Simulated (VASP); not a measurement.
# Si6C in VASP: further runs

Si6C is run at these levels: PBE; tasks: relaxation of the atoms, single point.

Program: VASP 6.6.1. These are calculated values, not measurements. Logs are shortened: lines on timing, memory, paths and dates and some standing lists are left out, and cuts for length are marked.

## Step 1: The cell of the first run

The cell holds a slab with vacuum, 7 atoms: a = 3.868 Å, b = 5.470 Å, c = 19.224 Å, α = 90.00°, β = 90.00°, γ = 90.00°.

## Step 2: Relaxation of the atoms, PBE, collinear spin

Input file INCAR:

```
PREC = Accurate ; ENCUT = 520
EDIFF = 1E-6 ; ISMEAR = 0
SIGMA = 0.05 ; LREAL = False
LASPH = True ; NELM = 150
ALGO = Normal ; ISIF = 2
LWAVE = False ; LCHARG = False
ISPIN = 2 ; MAGMOM = 0 0 0 0 0 0 2
LORBIT = 11 ; LDIPOL = True
IDIPOL = 3 ; DIPOL = 0.5 0.5 0.332
GGA = PE ; IBRION = 2
NSW = 36 ; EDIFFG = -0.025
KPAR = 4
```

Input file KPOINTS:

```
regular mesh
0
Gamma
  7 5 1
```

Input file POSCAR:

```
Si6C
1.0
    3.8675355695      0.0000000000      0.0000000000
    0.0000000000      5.4695212554      0.0000000000
    0.0000000000      0.0000000000     19.2238421873
Si C
6 1
Selective dynamics
Direct
    0.5000000000      0.0000000000      0.2080749499  F F F
    0.0000000000      0.2500000000      0.2080749499  F F F
    0.0000000000      0.5024402184      0.3062861000  F F F
    0.5000000000      0.7475597816      0.3062861000  F F F
    0.5000000000      0.0098635014      0.4017845190  F F F
    0.0000000000      0.2401364986      0.4017845190  F F F
    1.0000000000      0.1765301681      0.4889090009  F F T
```

Potentials or basis: VASP PAW PBE potentials, release 64 (Si, C).

On the command line:

```console
cat potpaw_PBE.64/Si/POTCAR potpaw_PBE.64/C/POTCAR > POTCAR
mpirun -np 4 vasp_std > vasp.out
```

OUTCAR:

```text
PREC = Accurate
   ENCUT = 520
   EDIFF = 1E-6
   ISMEAR = 0
   LREAL = False
   LASPH = True
   NELM = 150
   ISIF = 2
   ISPIN = 2
   LORBIT = 11
   GGA = PE
   IBRION = 2
   NSW = 36
   EDIFFG = -0.025

 ion  position               nearest neighbor table
   1  0.500  0.000  0.208-   4 2.34   2 2.37   2 2.37
   2  0.000  0.250  0.208-   3 2.34   1 2.37   1 2.37
   3  0.000  0.502  0.306-   6 2.33   2 2.34   4 2.35   4 2.35
   4  0.500  0.748  0.306-   5 2.33   1 2.34   3 2.35   3 2.35
   5  0.500  0.010  0.402-   6 2.31   6 2.31   4 2.33
   6  0.000  0.240  0.402-   7 1.71   5 2.31   5 2.31   3 2.33
   7  0.000  0.177  0.489-   6 1.71

  LATTYP: Found a simple orthorhombic cell.
 ALAT       =     3.8675355695
 B/A-ratio  =     1.4142135624
 C/A-ratio  =     4.9705663573

  Lattice vectors:

 A1 = (   3.8675355695,   0.0000000000,   0.0000000000)
 A2 = (   0.0000000000,   5.4695212554,   0.0000000000)
 A3 = (   0.0000000000,   0.0000000000,  19.2238421873)

Analysis of symmetry for initial positions (statically):
=====================================================================
 Subroutine PRICEL returns:
 Original cell was already a primitive cell.

 Routine SETGRP: Setting up the symmetry group for a
 simple orthorhombic supercell.

 Subroutine GETGRP returns: Found  2 space group operations
 (whereof  2 operations were pure point group operations)
 out of a pool of  8 trial point group operations.

The static configuration has the point symmetry C_1h.

Analysis of symmetry for dynamics (positions and initial velocities):
=====================================================================
 Subroutine PRICEL returns:
 Original cell was already a primitive cell.

 Routine SETGRP: Setting up the symmetry group for a
 simple orthorhombic supercell.

 Subroutine GETGRP returns: Found  2 space group operations
 (whereof  2 operations were pure point group operations)
 out of a pool of  8 trial point group operations.

The dynamic configuration has the point symmetry C_1h.

Analysis of constrained symmetry for selective dynamics:
=====================================================================
 Subroutine PRICEL returns:
 Original cell was already a primitive cell.

 Routine SETGRP: Setting up the symmetry group for a
 simple orthorhombic supercell.

 Subroutine GETGRP returns: Found  2 space group operations
 (whereof  2 operations were pure point group operations)
 out of a pool of  8 trial point group operations.

The constrained configuration has the point symmetry C_1h.

Analysis of structural, dynamic, and magnetic symmetry:
=====================================================================
 Subroutine PRICEL returns:
 Original cell was already a primitive cell.

 Routine SETGRP: Setting up the symmetry group for a
 simple orthorhombic supercell.

 Subroutine GETGRP returns: Found  2 space group operations
 (whereof  2 operations were pure point group operations)
 out of a pool of  8 trial point group operations.

The overall configuration has the point symmetry C_1h.

 Subroutine INISYM returns: Found  2 space group operations
 (whereof  2 operations are pure point group operations),
 and found     1 'primitive' translations

----------------------------------------------------------------------------------------

                                     Primitive cell

  volume of cell :     406.6529

  direct lattice vectors                    reciprocal lattice vectors
     3.867535570  0.000000000  0.000000000     0.258562586  0.000000000  0.000000000
     0.000000000  5.469521255  0.000000000     0.000000000  0.182831358  0.000000000
     0.000000000  0.000000000 19.223842187     0.000000000  0.000000000  0.052018737

  length of vectors
     3.867535570  5.469521255 19.223842187     0.258562586  0.182831358  0.052018737

[... 67 lines left out ...]
 SYSTEM =  unknown system
   PREC   = accura    normal or accurate (medium, high low for compatibility)
   ISTART =      0    job   : 0-new  1-cont  2-samecut
   ICHARG =      2    charge: 1-file 2-atom 10-const
   ISPIN  =      2    spin polarized calculation?
   LNONCOLLINEAR =      F non collinear calculations
   LSORBIT =      F    spin-orbit coupling
   LASPH  =      T    aspherical Exc in radial PAW
   ENCUT  =  520.0 eV  38.22 Ry    6.18 a.u.   7.19 10.17 35.74*2*pi/ulx,y,z
   NELM   =    150;   NELMIN=  2; NELMDL= -5     # of ELM steps
   EDIFF  = 0.1E-05   stopping-criterion for ELM
   LREAL  =      F    real-space projection
   EDIFFG = -.3E-01   stopping-criterion for IOM
   NSW    =     36    number of steps for IOM
   IBRION =      2    ionic relax: 0-MD 1-quasi-New 2-CG
   NFREE  =      1    steps in history (QN), initial steepest desc. (CG)
   ISIF   =      2    stress and relaxation
   ISYM   =      2    0-nonsym 1-usesym 2-fastsym
   POTIM  = 0.5000    time-step for ionic-motion
   TEBEG  =    0.0;   TEEND  =   0.0 temperature during run
   PSTRESS=    0.0 pullay stress
[... 13 lines left out ...]
   LORBIT       =     11    0 simple, 1 ext, 2 COOP (PROOUT), +10 PAW based schemes
   GGA     = PE    functional components
   LHFCALC =     F    Hartree Fock is set to
   AEXX    =    0.0000 exact exchange contribution
   IVDW    =     0    specifies the selected vdW correction
   LEPSILON=     F    determine dielectric tensor
   LRPA    =     F    only Hartree local field effects (RPA)
 conjugate gradient relaxation of ions
 spin polarized calculation
 Gauss-broadening in eV      SIGMA  =   0.05
  energy-cutoff  :      520.00
  volume of cell :      406.65
 maximum number of plane-waves:     10975
 NGX is ok and might be reduce to    30

--------------------------------------- Ionic step        1  -------------------------------------------

 number of electron      27.9999998 magnetization       0.2862195

 number of electron      27.9999998 magnetization      -0.2572595

 Free energy of the ion-electron system (eV)
  ---------------------------------------------------
  ext. energy  EPLUGINS =         0.00000000
  ---------------------------------------------------
  free energy    TOTEN  =       -32.74201542 eV

  energy without entropy =      -32.74011716  energy(sigma->0) =      -32.74106629

------------------------ aborting loop because EDIFF is reached ----------------------------------------

  FORCE on cell =-STRESS in cart. coord.  units (eV):
  Direction    XX          YY          ZZ          XY          YZ          ZX
  --------------------------------------------------------------------------------------
  -------------------------------------------------------------------------------------
  Total       -1.3675203      1.9072328      3.8012979      0.0000000     -3.0995331      0.0000000
  in kB       -5.3879126      7.5143334     14.9767875      0.0000000    -12.2118942      0.0000000
  external PRESSURE =       5.7010695 kB  Pullay stress =       0.0000000 kB
[... 69 lines left out ...]
--------------------------------------- Ionic step        3  -------------------------------------------

 number of electron      27.9999998 magnetization      -0.3008922

 dipolmoment           0.000000      0.000000      0.197589 electrons x Angstroem

 Free energy of the ion-electron system (eV)
  ---------------------------------------------------
  ext. energy  EPLUGINS =         0.00000000
  ---------------------------------------------------
  free energy    TOTEN  =       -32.84418317 eV

  energy without entropy =      -32.84131345  energy(sigma->0) =      -32.84274831

 E-fermi :  -1.9888     XC(G=0):  -3.9317

 val. band max:       -2.0099440103   @ k =   0.0000   0.4000   0.0000
 cond. band min:      -1.9745219469   @ k =   0.4286   0.2000   0.0000
 fundamental gap:      0.0354220634
 Fermi energy:        -1.9888136878

 spin component 1

 k-point     1 :       0.0000    0.0000    0.0000
  band No.  band energies     occupation
      1     -14.0708      1.00000
      2     -12.7496      1.00000
      3     -10.7099      1.00000
      4      -9.3397      1.00000
      5      -8.9592      1.00000
      6      -6.6356      1.00000
[... 240 lines left out ...]
      5      -8.7516      1.00000
      6      -8.3343      1.00000
[... 11 lines left out ...]
     18       1.0034      0.00000
     19       1.4238      0.00000
 Fermi energy:        -1.9888136878

 spin component 2

 k-point     1 :       0.0000    0.0000    0.0000
  band No.  band energies     occupation
      1     -14.0705      1.00000
      2     -12.7738      1.00000
      3     -10.7624      1.00000
      4      -9.3437      1.00000
      5      -9.0046      1.00000
      6      -6.7116      1.00000
[... 253 lines left out ...]
     18       0.9396      0.00000
     19       1.3541      0.00000

------------------------ aborting loop because EDIFF is reached ----------------------------------------

 vacuum level on the upper side and lower side of the slab       (xc-potential included)         0.828        -0.804

  FORCE on cell =-STRESS in cart. coord.  units (eV):
  Direction    XX          YY          ZZ          XY          YZ          ZX
  --------------------------------------------------------------------------------------
  -------------------------------------------------------------------------------------
  Total       -1.5900143      1.7587034     -0.0670574      0.0000000     -2.0102226      0.0000000
  in kB       -6.2645197      6.9291404     -0.2642006      0.0000000     -7.9201045      0.0000000
  external PRESSURE =       0.1334734 kB  Pullay stress =       0.0000000 kB
[... 22 lines left out ...]
  FREE ENERGIE OF THE ION-ELECTRON SYSTEM (eV)
  ---------------------------------------------------
  free  energy   TOTEN  =       -32.8441831700 eV

  energy  without entropy=      -32.8413134492  energy(sigma->0) =      -32.84274831

 reached required accuracy - stopping structural energy minimisation

 vacuum level on the upper side and lower side of the slab         4.530         2.872

 total charge

# of ion       s       p       d       tot
------------------------------------------
    1        0.800   0.833   0.000   1.633
    2        0.790   0.841   0.000   1.631
    3        0.774   0.902   0.000   1.676
    4        0.767   0.905   0.000   1.673
    5        0.788   0.844   0.000   1.632
    6        0.777   0.968   0.000   1.745
    7        1.025   1.099   0.000   2.124
--------------------------------------------------
tot          5.721   6.392   0.000  12.113

 magnetization (x)

# of ion       s       p       d       tot
------------------------------------------
    1        0.011   0.063   0.000   0.074
    2       -0.024  -0.128   0.000  -0.151
    3       -0.001  -0.001   0.000  -0.001
    4       -0.004  -0.013   0.000  -0.017
    5        0.000  -0.015   0.000  -0.014
    6       -0.002  -0.018   0.000  -0.020
    7        0.001   0.020   0.000   0.021
--------------------------------------------------
tot         -0.018  -0.091   0.000  -0.109
```

Run time: 3.9 min. Hardware: 4 MPI ranks of Intel Xeon 6975P-C (Granite Rapids), shared host; peak memory 0.68 GiB.

Results:

```
Free energy                                           : -32.8442 eV
Energy gained by relaxing                             : 14.6 meV/atom
Ionic steps                                           : 3
Net moment                                            : -0.30 μB per cell
Site moments                                          : Si +0.07, -0.15, -0.00, -0.02, -0.01 (each value once); C +0.02 μB
Valence electrons inside the program's atomic spheres : Si 1.63, 1.68, 1.67, 1.75 (each value once); C 2.12
```

Step by step:
| step | energy change (eV) | largest force on free atoms (eV/Å) | pressure (GPa) |
| --- | --- | --- | --- |
| 1 | 0.0000 | 2.2812 | 0.57 |
| 2 | -0.1006 | 0.2300 | -0.05 |
| 3 | -0.1022 | 0.0040 | 0.01 |

Final structure:
```
CELL_PARAMETERS angstrom
3.86754 0.00000 0.00000
0.00000 5.46952 0.00000
0.00000 0.00000 19.22384
ATOMIC_POSITIONS crystal
Si 0.50000 0.00000 0.20807
Si 0.00000 0.25000 0.20807
Si 0.00000 0.50244 0.30629
Si 0.50000 0.74756 0.30629
Si 0.50000 0.00986 0.40178
Si 0.00000 0.24014 0.40178
C 0.00000 0.17653 0.49395
```

Caveat: a moment this small can come from the mesh or the smearing.

## Step 3: Relaxation of the atoms, PBE, collinear spin

Input file INCAR:

```
ALGO = Normal
DIPOL = 0.5 0.5 0.324
EDIFF = 1E-7
EDIFFG = -0.025
ENCUT = 520
GGA = PE
IBRION = 2
IDIPOL = 3
ISIF = 2
ISMEAR = 0
ISPIN = 2
KPAR = 4
LASPH = T
LCHARG = F
LDIPOL = T
LORBIT = 11
LREAL = F
LWAVE = F
MAGMOM = 0 0 0 0 0 0 2
NELM = 150
NSW = 36
PREC = Accurate
SIGMA = 0.05
```

Input file KPOINTS:

```
k-points
0
Gamma
  7 5 1
```

POSCAR, as its differences from that of step 2:

```diff
@@ -15,2 +15,2 @@
     0.0000000000      0.2401364986      0.4017845190  F F F
-    1.0000000000      0.1765301681      0.4889090009  F F T
+    1.0000000000      0.5098635014      0.4361168858  F F T
```

Potentials or basis: VASP PAW PBE potentials, release 64 (Si, C).

On the command line:

```console
cat potpaw_PBE.64/Si/POTCAR potpaw_PBE.64/C/POTCAR > POTCAR
mpirun -np 4 vasp_std > vasp.out
```

Wall time 10 min (4 MPI ranks of Intel Xeon 6975P-C (Granite Rapids), shared host); peak memory 0.71 GiB.

Results (log left out):

```
Free energy                                           : -33.0457 eV
Energy gained by relaxing                             : 38.7 meV/atom
Ionic steps                                           : 5
Net moment                                            : 0.38 μB per cell
Site moments                                          : Si -0.06, -0.10, -0.02, +0.01, -0.00, -0.03; C +0.43 μB
Valence electrons inside the program's atomic spheres : Si 1.63, 1.64, 1.67, 1.68, 1.76 (each value once); C 2.15
```

The path:
| step | energy change (eV) | largest force on free atoms (eV/Å) | pressure (GPa) |
| --- | --- | --- | --- |
| 1 | 0.0000 | 1.2028 | 1.32 |
| 2 | -0.0671 | 1.1167 | 1.11 |
| 3 | -0.2170 | 0.6503 | 0.60 |
| 4 | -0.1843 | 0.8566 | -0.25 |
| 5 | -0.2707 | 0.0102 | 0.20 |

Final structure:
```cif
data_structure
_symmetry_space_group_name_H-M 'P 1'
_symmetry_Int_Tables_number 1
_cell_length_a 3.8675
_cell_length_b 5.4695
_cell_length_c 19.2238
_cell_angle_alpha 90.000
_cell_angle_beta 90.000
_cell_angle_gamma 90.000
_cell_volume 406.65
loop_
_atom_site_label
_atom_site_type_symbol
_atom_site_fract_x
_atom_site_fract_y
_atom_site_fract_z
_atom_site_occupancy
Si1 Si 0.50000 0.00000 0.20807 1
Si2 Si 0.00000 0.25000 0.20807 1
Si3 Si 0.00000 0.50244 0.30629 1
Si4 Si 0.50000 0.74756 0.30629 1
Si5 Si 0.50000 0.00986 0.40178 1
Si6 Si 0.00000 0.24014 0.40178 1
C1 C 0.00000 0.50986 0.45601 1
```

Levels at points of the mesh, in eV from the Fermi level:
Spin up:
```tsv
k point	band 12	band 13	band 14	band 15	band 16	band 17
(0.00, 0.00, 0.00)	-0.51	-0.33	-0.29	0.40	0.68	1.12
```
Spin down:
```tsv
k point	band 11	band 12	band 13	band 14	band 15	band 16	band 17	band 18
(0.00, 0.00, 0.00)	-1.43	-0.57	-0.38	0.14	0.68	1.08	1.66	1.94
```

Caveat: a moment this small can come from the mesh or the smearing.

## Step 4: Single point, PBE, collinear spin

Input file INCAR:

```
PREC = Accurate ; ENCUT = 520
EDIFF = 1E-6 ; ISMEAR = 0
SIGMA = 0.05 ; LREAL = False
LASPH = True ; NELM = 150
ALGO = Normal ; ISIF = 2
LWAVE = False ; LCHARG = True
ISPIN = 2 ; MAGMOM = 0 0 0 0 0 0 2
LORBIT = 11 ; LDIPOL = True
IDIPOL = 3 ; DIPOL = 0.5 0.5 0.331
GGA = PE ; LELF = True
LVHAR = True ; LVACPOTAV = True
NBANDS = 27
```

Input file KPOINTS:

```
regular mesh
0
Gamma
  7 5 1
```

Input file POSCAR:

```
Si6C
1.0
    3.8675355695      0.0000000000      0.0000000000
    0.0000000000      5.4695212554      0.0000000000
    0.0000000000      0.0000000000     19.2238421873
Si C
6 1
Direct
    0.5000000000      0.0000000000      0.2080749499
    0.0000000000      0.2500000000      0.2080749499
    0.0000000000      0.5024402184      0.3062861000
    0.5000000000      0.7475597816      0.3062861000
    0.5000000000      0.0098635014      0.4017845190
    0.0000000000      0.2401364986      0.4017845190
    0.5000000000      0.8431968348      0.4861306129
```

On the command line:

```console
cat potpaw_PBE.64/Si/POTCAR potpaw_PBE.64/C/POTCAR > POTCAR
mpirun -np 1 vasp_std > vasp.out
```

Wall time 6.6 min (1 thread of AMD EPYC 9R45 (Zen 5), shared host); peak memory 0.66 GiB.

It converged, with:

```
Free energy                                           : -32.6432 eV
Largest force                                         : 0.759 eV/Å
Net moment                                            : 0.38 μB per cell
Site moments                                          : Si -0.12, -0.02, -0.00, -0.03 (each value once); C +0.43 μB
Valence electrons inside the program's atomic spheres : Si 1.64, 1.63, 1.68, 1.74, 1.65 (each value once); C 2.12
```

Forces on the atoms (eV/Å):
```
Si   0.000  0.575 -0.063
Si   0.000 -0.700  0.294
Si   0.000  0.177  0.003
Si   0.000 -0.343 -0.620
Si   0.000  0.005  0.526
Si   0.000  0.671 -0.168
C    0.000 -0.385  0.028
```

Levels at points of the mesh, in eV from the Fermi level:
Spin up:
```
           k point  band 12  band 13  band 14  band 15  band 16  band 17
(0.00, 0.00, 0.00)    -0.67    -0.37    -0.29     0.52     0.70     1.20
```
Spin down:
| k point | band 10 | band 11 | band 12 | band 13 | band 14 | band 15 | band 16 | band 17 | band 18 | band 19 |
| --- | --- | --- | --- | --- | --- | --- | --- | --- | --- | --- |
| (0.00, 0.00, 0.00) | -1.44 | -1.02 | -0.61 | -0.38 | -0.04 | 0.84 | 1.20 | 1.59 | 1.83 | 2.44 |

Caveat: a moment this small can come from the mesh or the smearing.

## Step 5: Single point, PBE, collinear spin

Input file INCAR:

```
PREC = Accurate
ENCUT = 520
EDIFF = 1E-6
ISMEAR = 0
SIGMA = 0.05
LREAL = False
LASPH = True
NELM = 150
ALGO = Normal
ISIF = 2
LWAVE = False
LCHARG = False
ISPIN = 2
MAGMOM = 0 0 0 0 0 0 2
LORBIT = 11
LDIPOL = True
IDIPOL = 3
DIPOL = 0.5 0.5 0.332
GGA = PE
NBANDS = 27
```

Input file KPOINTS:

```
Automatic mesh
0
Gamma
  7 5 1
```

POSCAR, as its differences from that of step 4:

```diff
@@ -14,2 +14,2 @@
     0.0000000000      0.2401364986      0.4017845190
-    0.5000000000      0.8431968348      0.4861306129
+    1.0000000000      0.3431968348      0.4944900619
```

On the command line:

```console
cat potpaw_PBE.64/Si/POTCAR potpaw_PBE.64/C/POTCAR > POTCAR
mpirun -np 1 vasp_std > vasp.out
```

Wall time 5.9 min (1 thread of AMD EPYC 9R45 (Zen 5), shared host); peak memory 0.66 GiB.

It converged, with:

```yaml
Free_energy: -32.5731 eV
Largest_force: 0.759 eV/Å
Net_moment: 0.80 μB per cell
Site_moments: Si +0.07, -0.10, +0.02, -0.00, -0.02 (each value once); C +0.42 μB
Valence_electrons_inside_the_program's_atomic_spheres: Si 1.63, 1.68, 1.65, 1.74 (each value once); C 2.11
```

Forces on the atoms (eV/Å):
```
Si   0.000  0.718  0.204
Si   0.000 -0.520 -0.001
Si   0.000  0.319 -0.688
Si   0.000 -0.195  0.087
Si   0.000 -0.417 -0.157
Si   0.000  0.020  0.532
C    0.000  0.074  0.024
```

Levels at points of the mesh, in eV from the Fermi level:
Spin up:
```tsv
k point	band 12	band 13	band 14	band 15	band 16	band 17
(0.00, 0.00, 0.00)	-0.74	-0.44	-0.23	0.41	0.85	1.18
```
Spin down:
| k point | band 11 | band 12 | band 13 | band 14 | band 15 | band 16 | band 17 | band 18 |
| --- | --- | --- | --- | --- | --- | --- | --- | --- |
| (0.00, 0.00, 0.00) | -0.99 | -0.58 | -0.38 | 0.07 | 0.89 | 1.28 | 1.48 | 1.91 |

Caveat: a moment this small can come from the mesh or the smearing.

## Step 6: The runs side by side

| task | cell | atoms held fixed (from 0) | atoms held along some axes (from 0) | gap on the mesh (eV) | moment (μB) | largest force (eV/Å) |
| --- | --- | --- | --- | --- | --- | --- |
| relaxation of the atoms | atoms relaxed, atomic positions A | [0, 1, 2, 3, 4, 5] | atom 6 along a and b | none | 0.30 | - |
| relaxation of the atoms | atoms relaxed, atomic positions B | [0, 1, 2, 3, 4, 5] | atom 6 along a and b | none | 0.38 | - |
| single point | as given, atomic positions C | - | - | none | 0.38 | 0.76 |
| single point | as given, atomic positions D | - | - | none | 0.80 | 0.76 |

Alike in all rows: level PBE; potentials or basis VASP PAW PBE potentials, release 64 (Si, C); spin collinear; k mesh 7 × 5 × 1; cutoff (eV) 520; smearing gaussian 0.05 eV.

Caveats: a moment this small can come from the mesh or the smearing.

Total energies depend on the potentials used, so only differences within one code and one set of settings carry meaning.

The gap in the log of VASP goes by the Fermi energy; the results here count the filled bands.